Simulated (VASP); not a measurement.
# Bi (Pm-3m) in VASP: single point with LDA

Aim: the single point of Bi with LDA.

All numbers are computed with VASP 6.6.1; they aren't measurements. Logs are shortened: lines on timing, memory, paths and dates and some standing lists are left out, and cuts for length are marked.

## (1) The cell of the first run

Symmetry: Pm-3m, No. 221, cubic system. The conventional cell has a = 4.428 Å, b = 4.428 Å, c = 4.428 Å, α = 90.00°, β = 90.00°, γ = 90.00°. Bi (site symmetry m-3m) has 6 Bi at 4.43 Å within 5.8 Å.

## (2) Single point, LDA

Input file INCAR:

```
SYSTEM = Bi
  PREC = Accurate
  ENCUT = 500
  EDIFF = 1E-6
  ISMEAR = -1
  SIGMA = 0.1
  LREAL = .FALSE.
  LASPH = .TRUE.
  NELM = 120
  ALGO = Normal
  ISIF = 2
  LWAVE = .FALSE.
  LCHARG = .FALSE.
  NBANDS = 14
  GGA_COMPAT = .FALSE.
```

Input file KPOINTS:

```
regular mesh
0
G
  5 5 5
  0 0 0
```

Input file POSCAR:

```
Bi
1.0
    4.4281130000      0.0000000000      0.0000000000
    0.0000000000      4.4281130000      0.0000000000
    0.0000000000      0.0000000000      4.4281130000
Bi
1
Direct
    0.0000000000      0.0000000000      0.0000000000
```

Potentials or basis: VASP PAW LDA potentials, release 64 (Bi_d).

Launch:

```console
$ cat potpaw_LDA.64/Bi_d/POTCAR > POTCAR
$ mpirun -np 1 vasp_std > vasp.out
```

OUTCAR:

```text
SYSTEM = Bi
   PREC = Accurate
   ENCUT = 500
   EDIFF = 1E-6
   ISMEAR = -1
   LREAL = .FALSE.
   LASPH = .TRUE.
   NELM = 120
   ISIF = 2

 ion  position               nearest neighbor table
   1  0.000  0.000  0.000-

  LATTYP: Found a simple cubic cell.
 ALAT       =     4.4281130000

  Lattice vectors:

 A1 = (   4.4281130000,   0.0000000000,   0.0000000000)
 A2 = (   0.0000000000,   4.4281130000,   0.0000000000)
 A3 = (   0.0000000000,   0.0000000000,   4.4281130000)

Analysis of symmetry for initial positions (statically):
=====================================================================
 Subroutine PRICEL returns:
 Original cell was already a primitive cell.

 Routine SETGRP: Setting up the symmetry group for a
 simple cubic supercell.

 Subroutine GETGRP returns: Found 48 space group operations
 (whereof 48 operations were pure point group operations)
 out of a pool of 48 trial point group operations.

The static configuration has the point symmetry O_h .

Analysis of symmetry for dynamics (positions and initial velocities):
=====================================================================
 Subroutine PRICEL returns:
 Original cell was already a primitive cell.

 Routine SETGRP: Setting up the symmetry group for a
 simple cubic supercell.

 Subroutine GETGRP returns: Found 48 space group operations
 (whereof 48 operations were pure point group operations)
 out of a pool of 48 trial point group operations.

The dynamic configuration has the point symmetry O_h .

 Subroutine INISYM returns: Found 48 space group operations
 (whereof 48 operations are pure point group operations),
 and found     1 'primitive' translations

----------------------------------------------------------------------------------------

                                     Primitive cell

  volume of cell :      86.8273

  direct lattice vectors                    reciprocal lattice vectors
     4.428113000  0.000000000  0.000000000     0.225829829  0.000000000  0.000000000
     0.000000000  4.428113000  0.000000000     0.000000000  0.225829829  0.000000000
     0.000000000  0.000000000  4.428113000     0.000000000  0.000000000  0.225829829

  length of vectors
     4.428113000  4.428113000  4.428113000     0.225829829  0.225829829  0.225829829

  position of ions in fractional coordinates (direct lattice)
     0.000000000  0.000000000  0.000000000

  ion indices of the primitive-cell ions
   primitive index   ion index
                 1           1

----------------------------------------------------------------------------------------

 KPOINTS: regular mesh

Automatic generation of k-mesh.
 Grid dimensions read from file:
 generate k-points for:    5    5    5

 Generating k-lattice:

  Cartesian coordinates                     Fractional coordinates (reciprocal lattice)
     0.045165966  0.000000000  0.000000000     0.200000000  0.000000000  0.000000000
     0.000000000  0.045165966  0.000000000     0.000000000  0.200000000  0.000000000
     0.000000000  0.000000000  0.045165966     0.000000000  0.000000000  0.200000000

  Length of vectors
     0.045165966  0.045165966  0.045165966

  Shift w.r.t. Gamma in fractional coordinates (k-lattice)
     0.000000000  0.000000000  0.000000000

 Subroutine IBZKPT returns following result:
 ===========================================

 Found     10 irreducible k-points:

 Following reciprocal coordinates:
            Coordinates               Weight
  0.000000  0.000000  0.000000      1.000000
  0.200000  0.000000  0.000000      6.000000
  0.400000  0.000000  0.000000      6.000000
  0.200000  0.200000  0.000000     12.000000
  0.400000  0.200000  0.000000     24.000000
  0.400000  0.400000  0.000000     12.000000
  0.200000  0.200000  0.200000      8.000000
  0.400000  0.200000  0.200000     24.000000
  0.400000  0.400000  0.200000     24.000000
  0.400000  0.400000  0.400000      8.000000
   k-points           NKPTS =     10   k-points in BZ     NKDIM =     10   number of bands    NBANDS=     14
   number of dos      NEDOS =    301   number of ions     NIONS =      1
   total plane-waves  NPLWV =  32768
   dimension x,y,z NGX =    32 NGY =   32 NGZ =   32
   dimension x,y,z NGXF=    64 NGYF=   64 NGZF=   64
   ions per type =               1
   NGX,Y,Z   is equivalent  to a cutoff of  12.01, 12.01, 12.01 a.u.
   NGXF,Y,Z  is equivalent  to a cutoff of  24.03, 24.03, 24.03 a.u.
 SYSTEM =  Bi
   PREC   = accura    normal or accurate (medium, high low for compatibility)
   ISTART =      0    job   : 0-new  1-cont  2-samecut
   ICHARG =      2    charge: 1-file 2-atom 10-const
   ISPIN  =      1    spin polarized calculation?
   LNONCOLLINEAR =      F non collinear calculations
   LSORBIT =      F    spin-orbit coupling
   LASPH  =      T    aspherical Exc in radial PAW
   ENCUT  =  500.0 eV  36.75 Ry    6.06 a.u.   8.07  8.07  8.07*2*pi/ulx,y,z
   NELM   =    120;   NELMIN=  2; NELMDL= -5     # of ELM steps
   EDIFF  = 0.1E-05   stopping-criterion for ELM
   LREAL  =      F    real-space projection
   EDIFFG = 0.1E-04   stopping-criterion for IOM
   NSW    =      0    number of steps for IOM
   IBRION =     -1    ionic relax: 0-MD 1-quasi-New 2-CG
   NFREE  =      0    steps in history (QN), initial steepest desc. (CG)
   ISIF   =      2    stress and relaxation
   ISYM   =      2    0-nonsym 1-usesym 2-fastsym
   POTIM  = 0.5000    time-step for ionic-motion
   TEBEG  =    0.0;   TEEND  =   0.0 temperature during run
   PSTRESS=    0.0 pullay stress
   NELECT =      15.0000    total number of electrons
   NUPDOWN=      -1.0000    fix difference up-down
   EMIN   =  10.00;   EMAX   =-10.00  energy-range for DOS
   EFERMI =   0.00;   METHOD = LEGACY
   ISMEAR =    -1;   SIGMA  =   0.10  broadening in eV -4-tet -1-fermi 0-gaus
   EFERMI_NEDOS =   21; number of points for ismear=-14 and -15
   IALGO  =     38    algorithm
   IMIX   =      4    mixing-type and parameters
     AMIX     =   0.40;   BMIX     =  1.00
     AMIX_MAG =   1.60;   BMIX_MAG =  1.00
  volume/ion in A,a.u.               =      86.83       585.94
  Fermi-wavevector in a.u.,A,eV,Ry     =   0.911773  1.723000 11.310922  0.831329
  Thomas-Fermi vector in A             =   2.036091
   LORBIT       =      0    0 simple, 1 ext, 2 COOP (PROOUT), +10 PAW based schemes
   GGA     = CA    functional components
   LHFCALC =     F    Hartree Fock is set to
   AEXX    =    0.0000 exact exchange contribution
   IVDW    =     0    specifies the selected vdW correction
   LEPSILON=     F    determine dielectric tensor
   LRPA    =     F    only Hartree local field effects (RPA)
 non-spin polarized calculation
  energy-cutoff  :      500.00
  volume of cell :       86.83
 maximum number of plane-waves:      2230
   NGX = 17   NGY = 17   NGZ = 17

 number of electron      14.9999994 magnetization

 Free energy of the ion-electron system (eV)
  ---------------------------------------------------
  ext. energy  EPLUGINS =         0.00000000
  ---------------------------------------------------
  free energy    TOTEN  =        -2.15903444 eV

  energy without entropy =       -2.08532153  energy(sigma->0) =       -2.12217799

 E-fermi :  -0.5505     XC(G=0):  -6.3425

 val. band max:       -0.7425933015   @ k =   0.2000   0.2000   0.2000
 cond. band min:      -0.5088172147   @ k =   0.2000   0.2000   0.0000
 fundamental gap:      0.2337760868
 Fermi energy:        -0.5505106570

 k-point     1 :       0.0000    0.0000    0.0000
  band No.  band energies     occupation
      1     -23.3425      2.00000
      2     -23.3425      2.00000
      3     -23.3363      2.00000
      4     -23.3363      2.00000
      5     -23.3363      2.00000
      6     -10.9411      2.00000
      7       0.3473      0.00025
      8       0.3473      0.00025
      9       0.3473      0.00025
     10       2.5722      0.00000
     11       5.5195      0.00000
     12       5.5195      0.00000
     13      10.7931      0.00000
     14      10.7931      0.00000

 k-point     2 :       0.2000    0.0000    0.0000
  band No.  band energies     occupation
      1     -23.3424      2.00000
      2     -23.3391      2.00000
      3     -23.3371      2.00000
      4     -23.3371      2.00000
      5     -23.3363      2.00000
      6     -10.8700      2.00000
      7      -0.7991      1.84633
      8       0.4538      0.00009
      9       0.4538      0.00009
     10       3.3738      0.00000
     11       5.7548      0.00000
     12       6.6670      0.00000
     13       9.2430      0.00000
     14       9.3709      0.00000

 k-point     3 :       0.4000    0.0000    0.0000
  band No.  band energies     occupation
      1     -23.3423      2.00000
      2     -23.3383      2.00000
      3     -23.3383      2.00000
      4     -23.3362      2.00000
      5     -23.3337      2.00000
      6     -10.7476      2.00000
      7      -1.9158      2.00000
      8       0.6417      0.00001
      9       0.6417      0.00001
     10       4.2747      0.00000
     11       6.3251      0.00000
     12       6.5832      0.00000
     13       8.1338      0.00000
     14       8.1338      0.00000

 k-point     4 :       0.2000    0.2000    0.0000
  band No.  band energies     occupation
      1     -23.3407      2.00000
      2     -23.3379      2.00000
      3     -23.3374      2.00000
      4     -23.3370      2.00000
      5     -23.3370      2.00000
      6     -10.8002      2.00000
      7      -0.7836      1.82278
      8      -0.5088      0.79450
      9       0.5576      0.00003
     10       4.1641      0.00000
     11       6.2238      0.00000
     12       7.2017      0.00000
     13       7.6509      0.00000
     14       9.2955      0.00000

 k-point     5 :       0.4000    0.2000    0.0000
  band No.  band energies     occupation
      1     -23.3400      2.00000
      2     -23.3391      2.00000
      3     -23.3383      2.00000
      4     -23.3369      2.00000
      5     -23.3325      2.00000
      6     -10.6800      2.00000
      7      -1.7626      1.99999
      8      -0.3791      0.30527
      9       0.7400      0.00000
     10       4.8892      0.00000
     11       5.4581      0.00000
     12       7.4826      0.00000
     13       7.9882      0.00000
     14       8.3657      0.00000

 k-point     6 :       0.4000    0.4000    0.0000
  band No.  band energies     occupation
      1     -23.3405      2.00000
      2     -23.3381      2.00000
      3     -23.3381      2.00000
      4     -23.3379      2.00000
      5     -23.3291      2.00000
      6     -10.5640      2.00000
      7      -1.4990      1.99985
      8      -1.4315      1.99970
      9       0.9115      0.00000
     10       3.8345      0.00000
     11       6.0200      0.00000
     12       8.3393      0.00000
     13       8.4561      0.00000
     14       8.8593      0.00000

 k-point     7 :       0.2000    0.2000    0.2000
  band No.  band energies     occupation
      1     -23.3378      2.00000
      2     -23.3378      2.00000
      3     -23.3378      2.00000
      4     -23.3373      2.00000
      5     -23.3373      2.00000
      6     -10.7314      2.00000
      7      -0.7426      1.74446
      8      -0.3827      0.31477
      9      -0.3827      0.31477
     10       4.9309      0.00000
     11       7.0226      0.00000
     12       7.0226      0.00000
     13       7.4172      0.00000
     14       8.2282      0.00000

 k-point     8 :       0.4000    0.2000    0.2000
  band No.  band energies     occupation
      1     -23.3391      2.00000
      2     -23.3391      2.00000
      3     -23.3377      2.00000
      4     -23.3372      2.00000
      5     -23.3319      2.00000
      6     -10.6134      2.00000
      7      -1.6137      1.99995
      8      -0.3441      0.22524
      9      -0.1536      0.03707
     10       4.9763      0.00000
     11       6.1172      0.00000
     12       6.4880      0.00000
     13       8.1766      0.00000
     14       8.3312      0.00000

 k-point     9 :       0.4000    0.4000    0.2000
  band No.  band energies     occupation
      1     -23.3404      2.00000
      2     -23.3390      2.00000
      3     -23.3390      2.00000
      4     -23.3345      2.00000
      5     -23.3291      2.00000
      6     -10.4993      2.00000
      7      -1.3595      1.99939
      8      -1.2945      1.99883
      9      -0.0195      0.00983
     10       4.0801      0.00000
     11       6.1248      0.00000
     12       6.3747      0.00000
     13       8.0293      0.00000
     14       9.0368      0.00000

 k-point    10 :       0.4000    0.4000    0.4000
  band No.  band energies     occupation
      1     -23.3403      2.00000
      2     -23.3403      2.00000
      3     -23.3403      2.00000
      4     -23.3290      2.00000
      5     -23.3290      2.00000
      6     -10.3887      2.00000
      7      -1.1184      1.99319
      8      -1.0418      1.98541
      9      -1.0418      1.98541
     10       4.5288      0.00000
     11       5.0009      0.00000
     12       5.0009      0.00000
     13       7.2273      0.00000
     14      11.2115      0.00000

------------------------ aborting loop because EDIFF is reached ----------------------------------------

  FORCE on cell =-STRESS in cart. coord.  units (eV):
  Direction    XX          YY          ZZ          XY          YZ          ZX
  --------------------------------------------------------------------------------------
  -------------------------------------------------------------------------------------
  Total       -2.7438807     -2.7438807     -2.7438807      0.0000000      0.0000000     -0.0000000
  in kB      -50.6313756    -50.6313756    -50.6313756      0.0000000      0.0000000     -0.0000000
  external PRESSURE =     -50.6313756 kB  Pullay stress =       0.0000000 kB

 VOLUME and BASIS-vectors are now :
 -----------------------------------------------------------------------------
  energy-cutoff  :      500.00
  volume of cell :       86.83
      direct lattice vectors                 reciprocal lattice vectors
     4.428113000  0.000000000  0.000000000     0.225829829  0.000000000  0.000000000
     0.000000000  4.428113000  0.000000000     0.000000000  0.225829829  0.000000000
     0.000000000  0.000000000  4.428113000     0.000000000  0.000000000  0.225829829

 POSITION                                       TOTAL-FORCE (eV/Angst)
 -----------------------------------------------------------------------------------
      0.00000      0.00000      0.00000         0.000000      0.000000      0.000000
 -----------------------------------------------------------------------------------
    total drift:                                0.000000     -0.000000      0.000000

  FREE ENERGIE OF THE ION-ELECTRON SYSTEM (eV)
  ---------------------------------------------------
  free  energy   TOTEN  =        -2.1590344377 eV

  energy  without entropy=       -2.0853215329  energy(sigma->0) =       -2.12217799
```

Run time: 4.9 s. Hardware: 1 thread of Intel Xeon 6975P-C (Granite Rapids), shared host; peak memory 0.15 GiB.

Results:

| Property | Result |
| --- | --- |
| Free energy | -2.1590 eV |
| Pressure | -5.1 GPa |

Caveat: spin-orbit coupling is left out, which moves the levels of the heavy elements.
